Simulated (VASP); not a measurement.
# Mn (P6_3/mmc) in VASP: single point with LDA

Aim: the single point of Mn with LDA.

Program: VASP 6.6.1. These are calculated values, not measurements. Logs are shortened: lines on timing, memory, paths and dates and some standing lists are left out, and cuts for length are marked.

### Step 1. The cell of the first run

It takes space group P6_3/mmc (No. 194, hexagonal). Conventional cell: a = 2.484 Å, b = 2.484 Å, c = 4.026 Å, α = 90.00°, β = 90.00°, γ = 120.00°. Mn (site symmetry -6m2) has 12 Mn at 2.47 to 2.48 Å within 3.3 Å.

This isn't the form of Mn at room conditions, which is a 58-atom cubic cell.

### Step 2. Single point, LDA, collinear spin, ferromagnetic start

The input, INCAR:

```
PREC = Accurate ; ENCUT = 500
EDIFF = 1E-6 ; ISMEAR = -1
SIGMA = 0.05 ; LREAL = False
LASPH = True ; NELM = 200
ALGO = Normal ; ISIF = 2
LWAVE = False ; LCHARG = False
ISPIN = 2 ; MAGMOM = 4 4
LORBIT = 11 ; LMAXMIX = 4
NBANDS = 24 ; GGA_COMPAT = False
```

The input, KPOINTS:

```
Automatic mesh
0
Gamma
  12 12 7
```

The input, POSCAR:

```
Mn
1.0
    2.4836457705      0.0000000000      0.0000000000
   -1.2418228852      2.1509003313      0.0000000000
    0.0000000000      0.0000000000      4.0261950000
Mn
2
Direct
    0.6666666667      0.3333333333      0.7500000000
    0.3333333333      0.6666666667      0.2500000000
```

Potentials or basis: VASP PAW LDA potentials, release 64 (Mn_pv).

The run is started by

```bash
$ cat potpaw_LDA.64/Mn_pv/POTCAR > POTCAR
$ mpirun -np 1 vasp_std > vasp.out
```

OUTCAR:

```text
PREC = Accurate
   ENCUT = 500
   EDIFF = 1E-6
   ISMEAR = -1
   LREAL = False
   LASPH = True
   NELM = 200
   ISIF = 2
   ISPIN = 2
   LORBIT = 11

 ion  position               nearest neighbor table
   1  0.667  0.333  0.750-   2 2.47   2 2.47   2 2.47   2 2.47   2 2.47   2 2.47
   2  0.333  0.667  0.250-   1 2.47   1 2.47   1 2.47   1 2.47   1 2.47   1 2.47

  LATTYP: Found a hexagonal cell.
 ALAT       =     2.4836457705
 C/A-ratio  =     1.6210826229

  Lattice vectors:

 A1 = (   2.4836457705,   0.0000000000,   0.0000000000)
 A2 = (  -1.2418228852,   2.1509003313,   0.0000000000)
 A3 = (   0.0000000000,   0.0000000000,   4.0261950000)

Analysis of symmetry for initial positions (statically):
=====================================================================
 Subroutine PRICEL returns:
 Original cell was already a primitive cell.

 Routine SETGRP: Setting up the symmetry group for a
 hexagonal supercell.

 Subroutine GETGRP returns: Found 24 space group operations
 (whereof 12 operations were pure point group operations)
 out of a pool of 24 trial point group operations.

The static configuration has the point symmetry D_3d.
 The point group associated with its full space group is D_6h.

Analysis of symmetry for dynamics (positions and initial velocities):
=====================================================================
 Subroutine PRICEL returns:
 Original cell was already a primitive cell.

 Routine SETGRP: Setting up the symmetry group for a
 hexagonal supercell.

 Subroutine GETGRP returns: Found 24 space group operations
 (whereof 12 operations were pure point group operations)
 out of a pool of 24 trial point group operations.

The dynamic configuration has the point symmetry D_3d.
 The point group associated with its full space group is D_6h.

Analysis of structural, dynamic, and magnetic symmetry:
=====================================================================
 Subroutine PRICEL returns:
 Original cell was already a primitive cell.

 Routine SETGRP: Setting up the symmetry group for a
 hexagonal supercell.

 Subroutine GETGRP returns: Found 24 space group operations
 (whereof 12 operations were pure point group operations)
 out of a pool of 24 trial point group operations.

The overall configuration has the point symmetry D_3d.
 The point group associated with its full space group is D_6h.

 Subroutine INISYM returns: Found 24 space group operations
 (whereof 12 operations are pure point group operations),
 and found     1 'primitive' translations

----------------------------------------------------------------------------------------

                                     Primitive cell

  volume of cell :      21.5082

  direct lattice vectors                    reciprocal lattice vectors
     2.483645770  0.000000000  0.000000000     0.402633907  0.232460795  0.000000000
    -1.241822885  2.150900331  0.000000000     0.000000000  0.464921589  0.000000000
     0.000000000  0.000000000  4.026195000     0.000000000  0.000000000  0.248373464

  length of vectors
     2.483645770  2.483645771  4.026195000     0.464921589  0.464921589  0.248373464

  position of ions in fractional coordinates (direct lattice)
     0.666666667  0.333333333  0.750000000
     0.333333333  0.666666667  0.250000000

  ion indices of the primitive-cell ions
   primitive index   ion index
                 1           1
                 2           2

----------------------------------------------------------------------------------------

 KPOINTS: Automatic mesh

Automatic generation of k-mesh.
 Grid dimensions read from file:
 generate k-points for:   12   12    7

 Generating k-lattice:

  Cartesian coordinates                     Fractional coordinates (reciprocal lattice)
     0.033552826  0.019371733  0.000000000     0.083333333  0.000000000  0.000000000
     0.000000000  0.038743466  0.000000000     0.000000000  0.083333333  0.000000000
     0.000000000  0.000000000  0.035481923     0.000000000  0.000000000  0.142857143

  Length of vectors
     0.038743466  0.038743466  0.035481923

  Shift w.r.t. Gamma in fractional coordinates (k-lattice)
     0.000000000  0.000000000  0.000000000

 Subroutine IBZKPT returns following result:
 ===========================================

 Found     76 irreducible k-points:

 Following reciprocal coordinates:
            Coordinates               Weight
  0.000000  0.000000  0.000000      1.000000
  0.083333  0.000000  0.000000      6.000000
  0.166667  0.000000  0.000000      6.000000
  0.250000  0.000000  0.000000      6.000000
  0.333333  0.000000  0.000000      6.000000
  0.416667  0.000000  0.000000      6.000000
[... 16 lines left out ...]
  0.250000  0.000000  0.142857     12.000000
  0.333333  0.000000  0.142857     12.000000
 [... further k-points ...]
   k-points           NKPTS =     76   k-points in BZ     NKDIM =     76   number of bands    NBANDS=     24
   number of dos      NEDOS =    301   number of ions     NIONS =      2
   total plane-waves  NPLWV =   9720
   dimension x,y,z NGX =    18 NGY =   18 NGZ =   30
   dimension x,y,z NGXF=    36 NGYF=   36 NGZF=   60
   ions per type =               2
   NGX,Y,Z   is equivalent  to a cutoff of  12.05, 12.05, 12.39 a.u.
   NGXF,Y,Z  is equivalent  to a cutoff of  24.10, 24.10, 24.77 a.u.
 SYSTEM =  unknown system
   PREC   = accura    normal or accurate (medium, high low for compatibility)
   ISTART =      0    job   : 0-new  1-cont  2-samecut
   ICHARG =      2    charge: 1-file 2-atom 10-const
   ISPIN  =      2    spin polarized calculation?
   LNONCOLLINEAR =      F non collinear calculations
   LSORBIT =      F    spin-orbit coupling
   LASPH  =      T    aspherical Exc in radial PAW
   ENCUT  =  500.0 eV  36.75 Ry    6.06 a.u.   4.53  4.53  7.34*2*pi/ulx,y,z
   NELM   =    200;   NELMIN=  2; NELMDL= -5     # of ELM steps
   EDIFF  = 0.1E-05   stopping-criterion for ELM
   LREAL  =      F    real-space projection
   EDIFFG = 0.1E-04   stopping-criterion for IOM
   NSW    =      0    number of steps for IOM
   IBRION =     -1    ionic relax: 0-MD 1-quasi-New 2-CG
   NFREE  =      0    steps in history (QN), initial steepest desc. (CG)
   ISIF   =      2    stress and relaxation
   ISYM   =      2    0-nonsym 1-usesym 2-fastsym
   POTIM  = 0.5000    time-step for ionic-motion
   TEBEG  =    0.0;   TEEND  =   0.0 temperature during run
   PSTRESS=    0.0 pullay stress
   NELECT =      26.0000    total number of electrons
   NUPDOWN=      -1.0000    fix difference up-down
   EMIN   =  10.00;   EMAX   =-10.00  energy-range for DOS
   EFERMI =   0.00;   METHOD = LEGACY
   ISMEAR =    -1;   SIGMA  =   0.05  broadening in eV -4-tet -1-fermi 0-gaus
   EFERMI_NEDOS =   21; number of points for ismear=-14 and -15
   IALGO  =     38    algorithm
   IMIX   =      4    mixing-type and parameters
     AMIX     =   0.40;   BMIX     =  1.00
     AMIX_MAG =   1.60;   BMIX_MAG =  1.00
  volume/ion in A,a.u.               =      10.75        72.57
  Fermi-wavevector in a.u.,A,eV,Ry     =   1.743938  3.295565 41.379665  3.041320
  Thomas-Fermi vector in A             =   2.815914
   LORBIT       =     11    0 simple, 1 ext, 2 COOP (PROOUT), +10 PAW based schemes
   GGA     = CA    functional components
   LHFCALC =     F    Hartree Fock is set to
   AEXX    =    0.0000 exact exchange contribution
   IVDW    =     0    specifies the selected vdW correction
   LEPSILON=     F    determine dielectric tensor
   LRPA    =     F    only Hartree local field effects (RPA)
 spin polarized calculation
  energy-cutoff  :      500.00
  volume of cell :       21.51
 maximum number of plane-waves:       565
   NGX =  9   NGY =  9   NGZ = 15

 number of electron      26.0000029 magnetization       0.0016144

 number of electron      26.0000029 magnetization      -0.0003324

 Free energy of the ion-electron system (eV)
  ---------------------------------------------------
  ext. energy  EPLUGINS =         0.00000000
  ---------------------------------------------------
  free energy    TOTEN  =       -20.22209673 eV

  energy without entropy =      -20.19988892  energy(sigma->0) =      -20.21099282

 E-fermi :  10.1404     XC(G=0): -14.3651

 val. band max:       10.1389562588   @ k =   0.4167   0.1667   0.2857
 cond. band min:      10.1655764453   @ k =   0.0833   0.0833   0.0000
 fundamental gap:      0.0266201865
 Fermi energy:        10.1404069614

 spin component 1

 k-point     1 :       0.0000    0.0000    0.0000
  band No.  band energies     occupation
      1     -37.7148      1.00000
      2     -37.0341      1.00000
      3     -37.0341      1.00000
      4     -36.9275      1.00000
      5     -36.9275      1.00000
      6     -36.9206      1.00000
[... 16 lines left out ...]
     23      36.4699      0.00000
     24      36.4699      0.00000
[... 598 lines left out ...]
      2     -37.4114      1.00000
      3     -37.3600      1.00000
      4     -37.1577      1.00000
      5     -37.0305      1.00000
      6     -37.0081      1.00000
[... 16 lines left out ...]
     23      30.7412      0.00000
     24      33.0245      0.00000

 [... further k-points ...]

 spin component 2

 k-point     1 :       0.0000    0.0000    0.0000
  band No.  band energies     occupation
      1     -37.7149      1.00000
      2     -37.0343      1.00000
      3     -37.0343      1.00000
      4     -36.9277      1.00000
      5     -36.9277      1.00000
      6     -36.9207      1.00000
[... 16 lines left out ...]
     23      36.4699      0.00000
     24      36.4699      0.00000
[... 598 lines left out ...]
      2     -37.4116      1.00000
      3     -37.3602      1.00000
      4     -37.1579      1.00000
      5     -37.0306      1.00000
      6     -37.0083      1.00000
[... 16 lines left out ...]
     23      30.7410      0.00000
     24      33.0245      0.00000

 [... further k-points ...]

------------------------ aborting loop because EDIFF is reached ----------------------------------------

  FORCE on cell =-STRESS in cart. coord.  units (eV):
  Direction    XX          YY          ZZ          XY          YZ          ZX
  --------------------------------------------------------------------------------------
  -------------------------------------------------------------------------------------
  Total       -2.5450058     -2.5450058     -2.6906966     -0.0000000      0.0000000      0.0000000
  in kB     -189.5809121   -189.5809121   -200.4336199     -0.0000000      0.0000000      0.0000000
  external PRESSURE =    -193.1984813 kB  Pullay stress =       0.0000000 kB

 VOLUME and BASIS-vectors are now :
 -----------------------------------------------------------------------------
  energy-cutoff  :      500.00
  volume of cell :       21.51
      direct lattice vectors                 reciprocal lattice vectors
     2.483645770  0.000000000  0.000000000     0.402633907  0.232460795  0.000000000
    -1.241822885  2.150900331  0.000000000     0.000000000  0.464921589  0.000000000
     0.000000000  0.000000000  4.026195000     0.000000000  0.000000000  0.248373464

 POSITION                                       TOTAL-FORCE (eV/Angst)
 -----------------------------------------------------------------------------------
      1.24182      0.71697      3.01965         0.000000     -0.000000      0.000000
     -0.00000      1.43393      1.00655        -0.000000      0.000000      0.000000
 -----------------------------------------------------------------------------------
    total drift:                               -0.000000      0.000000     -0.000000

  FREE ENERGIE OF THE ION-ELECTRON SYSTEM (eV)
  ---------------------------------------------------
  free  energy   TOTEN  =       -20.2220967252 eV

  energy  without entropy=      -20.1998889169  energy(sigma->0) =      -20.21099282

 total charge

# of ion       s       p       d       tot
------------------------------------------
    1        0.427   6.396   5.173  11.996
    2        0.427   6.396   5.173  11.996
--------------------------------------------------
tot          0.854  12.793  10.346  23.992

 magnetization (x)

# of ion       s       p       d       tot
------------------------------------------
    1        0.000  -0.000  -0.000  -0.000
    2        0.000  -0.000  -0.000  -0.000
--------------------------------------------------
tot          0.000  -0.000  -0.000  -0.000
```

Run time: 66 s. Hardware: 1 thread of Intel Xeon (Emerald Rapids), shared host; peak memory 0.16 GiB.

What came out:

- Free energy: -20.2221 eV
- Pressure: -19.3 GPa
- Band gap on the k mesh: zero (filled and empty bands overlap)
- Net moment: 0.00 μB per cell
- Valence electrons inside the program's atomic spheres: Mn 12.00

Levels at points of the mesh, in eV from the Fermi level:
Spin up:
| k point | band 9 | band 10 | band 11 | band 12 | band 13 | band 14 | band 15 | band 16 | band 17 | band 18 |
| --- | --- | --- | --- | --- | --- | --- | --- | --- | --- | --- |
| (0.00, 0.00, 0.00) | -0.98 | -0.95 | -0.95 | -0.48 | -0.48 | 0.05 | 0.05 | 0.82 | 1.61 | 1.61 |
| (0.50, 0.00, 0.00) | -3.66 | -1.27 | -1.16 | -0.93 | -0.42 | 1.83 | 1.96 | 2.04 | 3.63 | 5.72 |
Spin down:
| k point | band 11 | band 12 | band 13 | band 14 | band 15 | band 16 |
| --- | --- | --- | --- | --- | --- | --- |
| (0.00, 0.00, 0.00) | -0.95 | -0.48 | -0.48 | 0.05 | 0.05 | 0.82 |
| (0.50, 0.00, 0.00) | -1.16 | -0.93 | -0.42 | 1.83 | 1.96 | 2.04 |

Caveat: the cell stands under tension; the moments typed at the start vanished in this run.

The gap in the log of VASP goes by the Fermi energy; the results here count the filled bands.